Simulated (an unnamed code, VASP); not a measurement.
This is a calculation of Ba for VASP 6.6.1.

The input INCAR:

```
PREC     = Accurate       # precision mode
ENCUT    = 600            # plane-wave cutoff, eV
EDIFF    = 1E-7           # SCF threshold, eV
ISMEAR   = -1             # smearing method
SIGMA    = 0.05           # smearing width, eV
LREAL    = False          # projectors in reciprocal space
LASPH    = True           # aspherical terms in the spheres
NELM     = 60             # most SCF steps
ALGO     = Normal         # electronic algorithm
ISIF     = 3              # what is computed and relaxed
LWAVE    = False          # write WAVECAR
LCHARG   = False          # write CHGCAR
GGA      = PE             # functional
IBRION   = 2              # ionic algorithm
NSW      = 80             # ionic steps
EDIFFG   = -0.02          # ionic threshold
```

KPOINTS

```
Automatic mesh
0
Gamma
  7 7 7
```

Contents of POSCAR:

```
Ba
1.0
    0.0000000000      3.2326650028      3.2326650028
    3.2326650028      0.0000000000      3.2326650028
    3.2326650028      3.2326650028      0.0000000000
Ba
1
Direct
    0.0000000000      0.0000000000      0.0000000000
```

Potentials or basis: VASP PAW PBE potentials, release 64 (Ba_sv).

Run with:

```bash
$ cat potpaw_PBE.64/Ba_sv/POTCAR > POTCAR
$ mpirun -np 1 vasp_std > vasp.out
```

Task: Set up the same calculation for the unnamed code. Potentials there: all-electron LAPW, scalar-relativistic.

Result: As run (the cutoff follows the program's own potentials):

input.yaml

```yaml
crystal:
  lattice:
    - [0.0, 3.2326650028, 3.2326650028]
    - [3.2326650028, 0.0, 3.2326650028]
    - [3.2326650028, 3.2326650028, 0.0]
  atoms:
    - { symbol: Ba, position: [0.0, 0.0, 0.0] }
kpoints:
  mp_grid: { grid: [7, 7, 7] }
scf:
  occupations: { method: fermi_dirac, width: 0.05 }
hamiltonian:
  xc: pbe
  pseudopotentials: { kind: all_electron, lapw: { basis_error: 0.001 } }
output:
  forces: true
  stress: true
relax:
  f_tol: 0.02
  max_steps: 60
  cell: {}
```

Potentials or basis: all-electron LAPW, scalar-relativistic.

The run is started by

```sh
$ dft run input.yaml --threads 1 --pin off --max-ram 3072MiB --backend cpu --events-out ev --progress --plain --runs-dir out
```

Both were run:

|  | VASP | unnamed code | unnamed code less VASP |
| --- | --- | --- | --- |
| relaxed volume (Å³/atom) | 65.17 | 64.76 | -0.415 |
| relaxed length of the cell vector where the two differ most in proportion (Å) | 4.517 | 4.508 | -0.0096 |

The unnamed code ran all-electron here, and VASP with PAW potentials.

Neither program's run includes spin-orbit coupling.

Run times:

- unnamed code: 4.6 s of wall time on 1 thread of an Arm Neoverse V1, started by `dft run input.yaml --threads 1 --pin off --max-ram 3072MiB --backend cpu --events-out ev --progress --plain --runs-dir out`.

Each time is that of a single run on a host shared with other jobs, which can slow it. The unnamed code's time covers its whole relaxation, of 4 steps. The unnamed code was a development build.
